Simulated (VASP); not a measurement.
Input of a VASP 6.6.1 run:

File INCAR:

```
SYSTEM = LiBH3
PREC = Accurate
ENCUT = 600
EDIFF = 1E-6
ISMEAR = 0
SIGMA = 0.1
LREAL = .FALSE.
LASPH = .TRUE.
NELM = 100
ALGO = Normal
ISIF = 3
LWAVE = .FALSE.
LCHARG = .FALSE.
GGA = PE
IBRION = 2
NSW = 90
EDIFFG = -0.04
```

File KPOINTS:

```
Automatic mesh
0
G
  6 6 6
  0 0 0
```

Contents of POSCAR:

```
LiBH3
1.0
   -2.4238784500      3.4278817800      2.4238784500
    2.4238784500     -3.4278817800      2.4238784500
    2.4238784500      3.4278817800     -2.4238784500
Li B H
2 2 6
Direct
    0.2500000000      0.5000000000      0.7500000000
    0.7500000000      0.5000000000      0.2500000000
    0.0000000000      0.0000000000      0.0000000000
    0.5000000000      0.0000000000      0.5000000000
    0.1992022400      0.9492022400      0.2500000000
    0.7246011200      0.5000000000      0.7246011200
    0.2753988800      0.0000000000      0.7753988800
    0.8007977600      0.0507977600      0.7500000000
    0.2753988800      0.5000000000      0.2753988800
    0.7246011200      0.0000000000      0.2246011200
```

Potentials or basis: VASP PAW PBE potentials, release 64 (Li_sv, B, H).

Run with:

```sh
$ cat potpaw_PBE.64/Li_sv/POTCAR potpaw_PBE.64/B/POTCAR potpaw_PBE.64/H/POTCAR > POTCAR
$ mpirun -np 1 vasp_std > vasp.out
```

Question: Predict the relaxed volume.

Answer: 5.88 Å³/atom.

Question: Estimate the space group after relaxing (to 0.1 Å).

Answer: Pm-3m (No. 221).

Question: Predict the relaxed cell.

Answer: a = 4.363 Å, b = 4.363 Å, c = 4.363 Å, α = 119.63°, β = 90.20°, γ = 120.14°.

Question: What does it give for the band gap on the k mesh?

Answer: Zero (bands 9 and 10 overlap by 3.10 eV).

Final structure:
```cif
data_structure
_symmetry_space_group_name_H-M 'P 1'
_symmetry_Int_Tables_number 1
_cell_length_a 4.3635
_cell_length_b 4.3635
_cell_length_c 4.3635
_cell_angle_alpha 119.627
_cell_angle_beta 90.200
_cell_angle_gamma 120.142
_cell_volume 58.85
loop_
_atom_site_label
_atom_site_type_symbol
_atom_site_fract_x
_atom_site_fract_y
_atom_site_fract_z
_atom_site_occupancy
Li1 Li 0.25389 0.50389 0.75000 1
Li2 Li 0.74611 0.49611 0.25000 1
B1 B 0.00000 0.00000 0.00000 1
B2 B 0.50000 0.00000 0.50000 1
H1 H 0.24876 0.99876 0.25000 1
H2 H 0.74804 0.50000 0.74804 1
H3 H 0.25196 0.00000 0.75196 1
H4 H 0.75124 0.00124 0.75000 1
H5 H 0.25196 0.50000 0.25196 1
H6 H 0.74804 0.00000 0.24804 1
```

Caveat: the cutoff is under 1.25 times the usual one of these potentials, so pressure, stress and relaxed cells hold a basis-set (Pulay) error; the volume moved by over 15 % at a fixed basis, so the end points are rough.

Time and hardware: the PBE cell relaxation behind this (10 atoms in its input) took 5.2 min on one MPI rank of Intel Xeon Platinum 8488C (Sapphire Rapids). The host was shared with other jobs.
